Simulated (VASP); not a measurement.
A run of VASP 6.6.1 is set up as follows.

INCAR

```
SYSTEM = NdBeF2
PREC = Accurate ; ENCUT = 600
EDIFF = 1E-6 ; ISMEAR = 0
SIGMA = 0.1 ; LREAL = .FALSE.
LASPH = .TRUE. ; NELM = 200
ALGO = Normal ; ISIF = 2
LWAVE = .FALSE. ; LCHARG = .FALSE.
GGA = PE ; NBANDS = 23
GGA_COMPAT = .FALSE. ; LMAXMIX = 6
```

KPOINTS

```
Automatic mesh
0
G
  6 6 4
  0 0 0
```

Contents of POSCAR:

```
NdBeF2
1.0
    3.6891762112      0.0000000000      0.0000000000
   -1.8445881056      3.1949203179      0.0000000000
    0.0000000000      0.0000000000      7.7024181768
Nd Be F
1 1 2
Direct
    0.0000000000      0.0000000000      0.0000000000
    0.0000000000      0.0000000000      0.5000000000
    0.0000000000      0.0000000000      0.6902277103
    0.0000000000      0.0000000000      0.3097722897
```

Potentials or basis: VASP PAW PBE potentials, release 64 (Nd, Be, F).

Command:

```bash
$ cat potpaw_PBE.64/Nd/POTCAR potpaw_PBE.64/Be/POTCAR potpaw_PBE.64/F/POTCAR > POTCAR
$ mpirun -np 1 vasp_std > vasp.out
```

Question: Estimate the pressure.

Answer: -1.2 GPa.

Question: Predict the band gap on the k mesh.

Answer: Zero (bands 15 and 16 overlap by 0.19 eV).

Stress tensor (GPa, compression positive):
```
-1.83  0.00  0.00
 0.00 -1.83  0.00
 0.00  0.00  0.14
```

Caveat: spin-orbit coupling is left out, which moves the levels of the heavy elements; the run has no spin polarisation; semilocal functionals describe open f shells poorly, which spoils levels, moments and volumes. With open d or f shells a metallic result of PBE can be an artefact of self-interaction; +U or a hybrid may open a gap.

Time and hardware: the PBE single point behind this (4 atoms in its input) took 3.2 min on one MPI rank of virtual AMD Turin. The host was shared with other jobs, which can slow a run.
